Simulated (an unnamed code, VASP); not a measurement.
**In2SiS: VASP beside the unnamed code**

```
CELL_PARAMETERS angstrom
4.12555 0.00000 0.00000
-2.06278 3.57283 0.00000
0.00000 0.00000 6.36739
ATOMIC_POSITIONS crystal
In 0.66667 0.33333 0.27116
In 0.33333 0.66667 0.72884
Si 0.00000 0.00000 0.50000
S 0.00000 0.00000 0.00000
```

Change from the starting cell: species swapped into the TiCrAs2 type (P-3m1, No. 164).

Alike in both runs: functional PBE; k mesh 4 × 4 × 2; occupations gaussian, width 0.15 eV; no spin polarisation.

The unnamed code relaxed the structure, and its values are those at the end. VASP's run is a single point on that final structure, the one shown.

|  | VASP | unnamed code |
| --- | --- | --- |
| version | VASP 6.6.1 | unnamed code |
| potentials or method | VASP PAW PBE potentials, release 64 (In_d, Si, S) | scalar-relativistic, plane waves, PAW |
| plane-wave cutoff (eV) | 500 | 420 |
| valence electrons in the cell | 36 | 36 |

|  | VASP | unnamed code | unnamed code less VASP |
| --- | --- | --- | --- |
| gap on the k mesh at the Fermi level (eV) | none | none | - |
| pressure (GPa) | 0.1 | 0.1 | +0.02 |
| rms of the force components (eV/Å) | 0.011 | 0.009 | -0.0019 |

A gap of «none» marks a metal or a gap that the smearing closes.

The k mesh is coarse, so the values compare programs but aren't converged.

Cost of the runs:

- unnamed code: 5.4 s of wall time on 1 thread of an Intel Xeon Platinum 8488C (Sapphire Rapids), started by `dft run input.yaml --threads 1 --pin off --max-ram 2560MiB --backend cpu --events-out ev --progress --plain --runs-dir out`.

Each run was timed once on a shared host, so it is rough. The unnamed code's time covers its whole relaxation, of 5 steps. The unnamed code was a development build. These times show the scale of the cost.
